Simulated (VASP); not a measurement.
AlRu5: relaxation of shape and atoms at fixed volume with PBE

AlRu5:

```
Al Ru
1.0
     2.66297    0.00000    0.00000
    -1.33148    2.30620    0.00000
     0.00000    0.00000   12.30158
Al Ru
1 5
Direct
  0.00000 0.00000 0.00000
  0.33333 0.66667 0.16349
  0.00000 0.00000 0.33158
  0.33333 0.66667 0.50000
  0.33333 0.66667 0.83651
  0.00000 0.00000 0.66842
```

| Item | Value |
| --- | --- |
| Program | VASP 6.6.1 |
| Task | relaxation of shape and atoms at fixed volume |
| Functional | PBE |
| Potentials or basis | VASP PAW PBE potentials, release 64 (Al, Ru_pv) |
| Cutoff | 500 eV |
| k mesh | 12 × 12 × 4 |
| Occupations | gaussian, width 0.1 eV |
| Spin | no spin polarisation |
| Dipole correction | no |
| Further INCAR settings | ALGO = Normal; EDIFF = 1e-07; IBRION = 2; EDIFFG = -0.01; NSW = 50; ISIF = 4 |

```
Energy gained by relaxing    : 0.3 meV/atom
Ionic steps                  : 6
Pressure after relaxing      : 31.4 GPa
Largest force after relaxing : 0.005 eV/Å
Band gap on the k mesh       : zero (an odd number of electrons rules out a gap without spin polarisation)
```

Forces in eV/Å, atoms in the order of the input:
```
Al   0.000  0.000  0.000
Ru   0.000  0.000 -0.002
Ru   0.000  0.000  0.005
Ru   0.000  0.000  0.000
Ru   0.000  0.000  0.002
Ru   0.000  0.000 -0.005
```

The path:
| step | energy change (eV) | largest force (eV/Å) | pressure (GPa) | volume (Å³) |
| --- | --- | --- | --- | --- |
| 1 | 0.0000 | 0.1548 | 31.65 | 75.55 |
| 2 | -0.0009 | 0.0737 | 31.44 | 75.55 |
| 3 | -0.0011 | 0.0524 | 31.50 | 75.55 |
| 4 | -0.0015 | 0.0233 | 31.45 | 75.55 |
| 5 | -0.0015 | 0.0161 | 31.44 | 75.55 |
| 6 | -0.0015 | 0.0054 | 31.44 | 75.55 |

Final structure:
```
CELL_PARAMETERS angstrom
2.66200 0.00000 0.00000
-1.33100 2.30536 0.00000
0.00000 0.00000 12.31053
ATOMIC_POSITIONS crystal
Al 0.00000 0.00000 0.00000
Ru 0.33333 0.66667 0.16276
Ru 0.00000 0.00000 0.33126
Ru 0.33333 0.66667 0.50000
Ru 0.33333 0.66667 0.83724
Ru 0.00000 0.00000 0.66874
```

Levels at points of the mesh, in eV from the Fermi level:
| k point | band 33 | band 34 | band 35 | band 36 | band 37 | band 38 | band 39 | band 40 |
| --- | --- | --- | --- | --- | --- | --- | --- | --- |
| (0.00, 0.00, 0.00) | -2.27 | -2.27 | -1.81 | -1.28 | -1.28 | -0.48 | -0.48 | 0.39 |
| (0.50, 0.00, 0.00) | 0.11 | 0.38 | 0.47 | 1.42 | 1.49 | 1.71 | 1.73 | 1.81 |
| (0.00, 0.00, 0.50) | -2.26 | -2.26 | -1.30 | -1.30 | -0.87 | -0.44 | -0.44 | 0.20 |
| (0.50, 0.00, 0.50) | -0.20 | 0.22 | 0.50 | 1.37 | 1.49 | 1.72 | 1.81 | 1.96 |

Wall time 8.2 min on 1 thread of Oxide Virtual Turin-like Processor, on a shared host, peak memory 0.24 GiB.
